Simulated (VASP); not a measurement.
# SiO2 (P2) in VASP: a series of runs

Runs on SiO2. Level: PBEsol. Tasks: single point.

All numbers are computed with VASP 6.6.1; they aren't measurements. Logs are shortened: lines on timing, memory, paths and dates and some standing lists are left out, and cuts for length are marked.

## Step 1: The cell of the first run

It takes space group P2 (No. 3, monoclinic). The conventional cell has a = 5.080 Å, b = 5.559 Å, c = 5.080 Å, α = 90.00°, β = 120.00°, γ = 90.00°. Within 2.1 Å of Si (site symmetry 2) lie 4 O at 1.58 to 1.66 Å. Si (site symmetry 2) has 4 O at 1.66 to 1.67 Å within 2.2 Å. Within 2.1 Å of Si (site symmetry 2) lie 4 O at 1.58 to 1.65 Å. Within 2.2 Å of O (site symmetry 1) lie 2 Si at 1.66 to 1.67 Å. Within 2.2 Å of O (site symmetry 1) lie 2 Si at 1.65 to 1.66 Å. O (site symmetry 1) has 2 Si at 1.58 Å within 2.1 Å.

## Step 2: Single point, PBEsol (atoms displaced along a vibrational mode)

INCAR

```
  PREC = Accurate
  ENCUT = 600
  EDIFF = 1E-6
  ISMEAR = 0
  SIGMA = 0.05
  LREAL = False
  LASPH = True
  NELM = 120
  ALGO = Normal
  ISIF = 2
  LWAVE = False
  LCHARG = False
  GGA = PS
  NBANDS = 34
  GGA_COMPAT = False
```

KPOINTS

```
Automatic mesh
0
Gamma
  6 6 4
```

POSCAR

```
SiO2
1.0
    5.0797170108      0.0000000000      0.0000000000
   -2.5398585054      4.3991639754      0.0000000000
    0.0000000000      0.0000000000      5.5590141059
Si O
3 6
Direct
    0.5000000000      0.0000000000     -0.0037475831
    0.5000000000      0.5000000000      0.3339379873
    0.0000000000      0.5000000000      0.6698095958
    0.3945188818      0.2248133242      0.1299414934
    0.2344787979      0.4032478954      0.5437905632
    0.7703888260      0.2190092401      0.8262679434
    0.6054811182      0.7751866758      0.1299414934
    0.7655212021      0.5967521046      0.5437905632
    0.2296111740      0.7809907599      0.8262679434
```

Potentials or basis: VASP PAW PBE potentials, release 64 (Si, O).

On the command line:

```console
> cat potpaw_PBE.64/Si/POTCAR potpaw_PBE.64/O/POTCAR > POTCAR
> mpirun -np 1 vasp_std > vasp.out
```

OUTCAR:

```text
PREC = Accurate
   ENCUT = 600
   EDIFF = 1E-6
   ISMEAR = 0
   LREAL = False
   LASPH = True
   NELM = 120
   ISIF = 2
   GGA = PS

 ion  position               nearest neighbor table
   1  0.500  0.000  0.996-   6 1.58   9 1.58   7 1.66   4 1.66   3 3.12   3 3.12
   2  0.500  0.500  0.334-   5 1.66   8 1.66   7 1.67   4 1.67
   3  0.000  0.500  0.670-   6 1.58   9 1.58   8 1.65   5 1.65   1 3.12   1 3.12
   4  0.395  0.225  0.130-   1 1.66   2 1.67
   5  0.234  0.403  0.544-   3 1.65   2 1.66
   6  0.770  0.219  0.826-   1 1.58   3 1.58
   7  0.605  0.775  0.130-   1 1.66   2 1.67
   8  0.766  0.597  0.544-   3 1.65   2 1.66
   9  0.230  0.781  0.826-   1 1.58   3 1.58

  LATTYP: Found a hexagonal cell.
 ALAT       =     5.0797170108
 C/A-ratio  =     1.0943550781

  Lattice vectors:

 A1 = (   5.0797170108,   0.0000000000,   0.0000000000)
 A2 = (  -2.5398585054,   4.3991639754,   0.0000000000)
 A3 = (   0.0000000000,   0.0000000000,   5.5590141059)

Analysis of symmetry for initial positions (statically):
=====================================================================
 Subroutine PRICEL returns:
 Original cell was already a primitive cell.

 Routine SETGRP: Setting up the symmetry group for a
 hexagonal supercell.

 Subroutine GETGRP returns: Found  2 space group operations
 (whereof  2 operations were pure point group operations)
 out of a pool of 24 trial point group operations.

The static configuration has the point symmetry C_2 .

Analysis of symmetry for dynamics (positions and initial velocities):
=====================================================================
 Subroutine PRICEL returns:
 Original cell was already a primitive cell.

 Routine SETGRP: Setting up the symmetry group for a
 hexagonal supercell.

 Subroutine GETGRP returns: Found  2 space group operations
 (whereof  2 operations were pure point group operations)
 out of a pool of 24 trial point group operations.

The dynamic configuration has the point symmetry C_2 .

 Subroutine INISYM returns: Found  2 space group operations
 (whereof  2 operations are pure point group operations),
 and found     1 'primitive' translations

----------------------------------------------------------------------------------------

                                     Primitive cell

  volume of cell :     124.2246

  direct lattice vectors                    reciprocal lattice vectors
     5.079717011  0.000000000  0.000000000     0.196861360  0.113657959  0.000000000
    -2.539858505  4.399163975  0.000000000     0.000000000  0.227315919  0.000000000
     0.000000000  0.000000000  5.559014106     0.000000000  0.000000000  0.179888013

  length of vectors
     5.079717011  5.079717011  5.559014106     0.227315919  0.227315919  0.179888013

  position of ions in fractional coordinates (direct lattice)
     0.500000000  0.000000000  0.996252417
     0.500000000  0.500000000  0.333937987
     0.000000000  0.500000000  0.669809596
     0.394518882  0.224813324  0.129941493
     0.234478798  0.403247895  0.543790563
     0.770388826  0.219009240  0.826267943
     0.605481118  0.775186676  0.129941493
     0.765521202  0.596752105  0.543790563
     0.229611174  0.780990760  0.826267943

  ion indices of the primitive-cell ions
   primitive index   ion index
                 1           1
                 2           2
                 3           3
                 4           4
                 5           5
                 6           6
                 7           7
                 8           8
                 9           9

----------------------------------------------------------------------------------------

 KPOINTS: Automatic mesh

Automatic generation of k-mesh.
 Grid dimensions read from file:
 generate k-points for:    6    6    4

 Generating k-lattice:

  Cartesian coordinates                     Fractional coordinates (reciprocal lattice)
     0.032810227  0.018942993  0.000000000     0.166666667  0.000000000  0.000000000
     0.000000000  0.037885986  0.000000000     0.000000000  0.166666667  0.000000000
     0.000000000  0.000000000  0.044972003     0.000000000  0.000000000  0.250000000

  Length of vectors
     0.037885986  0.037885986  0.044972003

  Shift w.r.t. Gamma in fractional coordinates (k-lattice)
     0.000000000  0.000000000  0.000000000

 Subroutine IBZKPT returns following result:
 ===========================================

 Found     60 irreducible k-points:

 Following reciprocal coordinates:
            Coordinates               Weight
  0.000000  0.000000  0.000000      1.000000
  0.166667  0.000000  0.000000      2.000000
  0.000000  0.166667  0.000000      2.000000
 -0.166667  0.166667  0.000000      2.000000
  0.333333 -0.000000  0.000000      2.000000
  0.000000  0.333333  0.000000      2.000000
[... 16 lines left out ...]
  0.000000  0.166667  0.250000      4.000000
 -0.166667  0.166667  0.250000      4.000000
 [... further k-points ...]
   k-points           NKPTS =     60   k-points in BZ     NKDIM =     60   number of bands    NBANDS=     34
   number of dos      NEDOS =    301   number of ions     NIONS =      9
   total plane-waves  NPLWV =  84672
   dimension x,y,z NGX =    42 NGY =   42 NGZ =   48
   dimension x,y,z NGXF=    84 NGYF=   84 NGZF=   96
   ions per type =               3   6
   NGX,Y,Z   is equivalent  to a cutoff of  13.75, 13.75, 14.35 a.u.
   NGXF,Y,Z  is equivalent  to a cutoff of  27.49, 27.49, 28.71 a.u.
 SYSTEM =  unknown system
   PREC   = accura    normal or accurate (medium, high low for compatibility)
   ISTART =      0    job   : 0-new  1-cont  2-samecut
   ICHARG =      2    charge: 1-file 2-atom 10-const
   ISPIN  =      1    spin polarized calculation?
   LNONCOLLINEAR =      F non collinear calculations
   LSORBIT =      F    spin-orbit coupling
   LASPH  =      T    aspherical Exc in radial PAW
   ENCUT  =  600.0 eV  44.10 Ry    6.64 a.u.  10.15 10.15 11.10*2*pi/ulx,y,z
   NELM   =    120;   NELMIN=  2; NELMDL= -5     # of ELM steps
   EDIFF  = 0.1E-05   stopping-criterion for ELM
   LREAL  =      F    real-space projection
   EDIFFG = 0.1E-04   stopping-criterion for IOM
   NSW    =      0    number of steps for IOM
   IBRION =     -1    ionic relax: 0-MD 1-quasi-New 2-CG
   NFREE  =      0    steps in history (QN), initial steepest desc. (CG)
   ISIF   =      2    stress and relaxation
   ISYM   =      2    0-nonsym 1-usesym 2-fastsym
   POTIM  = 0.5000    time-step for ionic-motion
   TEBEG  =    0.0;   TEEND  =   0.0 temperature during run
   PSTRESS=    0.0 pullay stress
   NELECT =      48.0000    total number of electrons
   NUPDOWN=      -1.0000    fix difference up-down
   EMIN   =  10.00;   EMAX   =-10.00  energy-range for DOS
   EFERMI =   0.00;   METHOD = LEGACY
   ISMEAR =     0;   SIGMA  =   0.05  broadening in eV -4-tet -1-fermi 0-gaus
   EFERMI_NEDOS =   21; number of points for ismear=-14 and -15
   IALGO  =     38    algorithm
   IMIX   =      4    mixing-type and parameters
     AMIX     =   0.40;   BMIX     =  1.00
     AMIX_MAG =   1.60;   BMIX_MAG =  1.00
  volume/ion in A,a.u.               =      13.80        93.15
  Fermi-wavevector in a.u.,A,eV,Ry     =   1.192393  2.253296 19.344779  1.421801
  Thomas-Fermi vector in A             =   2.328432
   LORBIT       =      0    0 simple, 1 ext, 2 COOP (PROOUT), +10 PAW based schemes
   GGA     = PS    functional components
   LHFCALC =     F    Hartree Fock is set to
   AEXX    =    0.0000 exact exchange contribution
   IVDW    =     0    specifies the selected vdW correction
   LEPSILON=     F    determine dielectric tensor
   LRPA    =     F    only Hartree local field effects (RPA)
 non-spin polarized calculation
 Gauss-broadening in eV      SIGMA  =   0.05
  energy-cutoff  :      600.00
  volume of cell :      124.22
 maximum number of plane-waves:      4194
 NGX is ok and might be reduce to    42
   NGX = 21   NGY = 21   NGZ = 23

 number of electron      47.9999998 magnetization

 Free energy of the ion-electron system (eV)
  ---------------------------------------------------
  ext. energy  EPLUGINS =         0.00000000
  ---------------------------------------------------
  free energy    TOTEN  =       -72.43044402 eV

  energy without entropy =      -72.43044402  energy(sigma->0) =      -72.43044402

 E-fermi :   0.9950     XC(G=0):  -8.9110

 val. band max:        0.7609212111   @ k =   0.0000   0.0000   0.5000
 cond. band min:       5.1958309562   @ k =   0.0000   0.0000   0.0000
 fundamental gap:      4.4349097451
 Fermi energy:         0.9949916214

 k-point     1 :       0.0000    0.0000    0.0000
  band No.  band energies     occupation
      1     -18.8171      2.00000
      2     -17.3633      2.00000
      3     -17.2380      2.00000
      4     -16.8222      2.00000
      5     -16.5946      2.00000
      6     -16.4169      2.00000
[... 26 lines left out ...]
     33      11.4437      0.00000
     34      12.5084      0.00000

 k-point     2 :       0.1667    0.0000    0.0000
  band No.  band energies     occupation
      1     -18.7367      2.00000
      2     -17.4365      2.00000
      3     -17.2689      2.00000
      4     -16.8457      2.00000
      5     -16.6064      2.00000
      6     -16.4008      2.00000
[... 26 lines left out ...]
     33      11.6286      0.00000
     34      12.4195      0.00000

 k-point     3 :       0.0000    0.1667    0.0000
  band No.  band energies     occupation
      1     -18.7370      2.00000
      2     -17.4302      2.00000
      3     -17.2959      2.00000
      4     -16.8128      2.00000
      5     -16.6010      2.00000
      6     -16.4162      2.00000
[... 26 lines left out ...]
     33      11.6617      0.00000
     34      12.4020      0.00000

 k-point     4 :      -0.1667    0.1667    0.0000
  band No.  band energies     occupation
      1     -18.7504      2.00000
      2     -17.3909      2.00000
      3     -17.3062      2.00000
      4     -16.8029      2.00000
      5     -16.6431      2.00000
      6     -16.3921      2.00000
[... 26 lines left out ...]
     33      11.3010      0.00000
     34      12.4929      0.00000

 k-point     5 :       0.3333   -0.0000    0.0000
  band No.  band energies     occupation
      1     -18.5195      2.00000
      2     -17.6680      2.00000
      3     -17.3235      2.00000
      4     -16.8839      2.00000
      5     -16.6203      2.00000
      6     -16.3613      2.00000
[... 621 lines left out ...]
 k-point    22 :       0.1667    0.0000    0.2500
  band No.  band energies     occupation
      1     -18.6450      2.00000
      2     -17.8194      2.00000
      3     -17.0090      2.00000
      4     -16.7986      2.00000
      5     -16.5948      2.00000
      6     -16.4095      2.00000
[... 26 lines left out ...]
     33      11.7126      0.00000
     34      11.9327      0.00000

 k-point    23 :       0.0000    0.1667    0.2500
  band No.  band energies     occupation
      1     -18.6463      2.00000
      2     -17.8207      2.00000
      3     -17.0244      2.00000
      4     -16.7685      2.00000
      5     -16.5859      2.00000
      6     -16.4292      2.00000
[... 26 lines left out ...]
     33      11.7649      0.00000
     34      11.8983      0.00000

 k-point    24 :      -0.1667    0.1667    0.2500
  band No.  band energies     occupation
      1     -18.6665      2.00000
      2     -17.7983      2.00000
      3     -16.9763      2.00000
      4     -16.7855      2.00000
      5     -16.6299      2.00000
      6     -16.4132      2.00000
[... 26 lines left out ...]
     33      11.4931      0.00000
     34      11.7933      0.00000

 [... further k-points ...]
[... 5 lines left out ...]
  --------------------------------------------------------------------------------------
  -------------------------------------------------------------------------------------
  Total       -1.8780448      2.6653479     -2.5333052      4.5390698      0.0000000      0.0000000
  in kB      -24.2219484     34.3761342    -32.6731232     58.5423292      0.0000000      0.0000000
  external PRESSURE =      -7.5063125 kB  Pullay stress =       0.0000000 kB

 VOLUME and BASIS-vectors are now :
 -----------------------------------------------------------------------------
  energy-cutoff  :      600.00
  volume of cell :      124.22
      direct lattice vectors                 reciprocal lattice vectors
     5.079717011  0.000000000  0.000000000     0.196861360  0.113657959  0.000000000
    -2.539858505  4.399163975  0.000000000     0.000000000  0.227315919  0.000000000
     0.000000000  0.000000000  5.559014106     0.000000000  0.000000000  0.179888013

 POSITION                                       TOTAL-FORCE (eV/Angst)
 -----------------------------------------------------------------------------------
      2.53986      0.00000      5.53818        -0.000000      0.000000      0.543269
      1.26993      2.19958      1.85637        -0.000000      0.000000      0.152039
     -1.26993      2.19958      3.72348        -0.000000      0.000000     -0.589966
      1.43305      0.98899      0.72235         1.159251     -0.745632      1.786883
      0.16689      1.77395      3.02294        -1.544536      0.212427     -2.123469
      3.35710      0.96346      4.59324         1.085922     -0.362619      0.283915
      1.10681      3.41017      0.72235        -1.159251      0.745632      1.786883
      2.37297      2.62521      3.02294         1.544536     -0.212427     -2.123469
     -0.81725      3.43571      4.59324        -1.085922      0.362619      0.283915
 -----------------------------------------------------------------------------------
    total drift:                               -0.000000     -0.000000     -0.000346

  FREE ENERGIE OF THE ION-ELECTRON SYSTEM (eV)
  ---------------------------------------------------
  free  energy   TOTEN  =       -72.4304440158 eV

  energy  without entropy=      -72.4304440158  energy(sigma->0) =      -72.43044402
```

Run time: 7.2 min. Hardware: 1 thread of Oxide Virtual Turin-like, shared host; peak memory 0.38 GiB.

What came out:

* Free energy: -72.4304 eV
* Pressure: -0.8 GPa
* Largest force: 2.634 eV/Å
* Band gap on the k mesh: 4.43 eV (least direct gap 4.68 eV)

Forces in eV/Å, atoms in the order of the input:
```
Si   0.000  0.000  0.543
Si   0.000  0.000  0.152
Si   0.000  0.000 -0.590
O    1.159 -0.746  1.787
O   -1.545  0.212 -2.123
O    1.086 -0.363  0.284
O   -1.159  0.746  1.787
O    1.545 -0.212 -2.123
O   -1.086  0.363  0.284
```

Caveat: the cell differs from its parent crystal (atoms displaced along a vibrational mode); the stress differs along the axes, from -3 to 3 GPa; the PAW data sets were made with another functional, which shifts forces and pressure a little. A k mesh can miss the band edges.

(Part 1 of 2 ends here.)
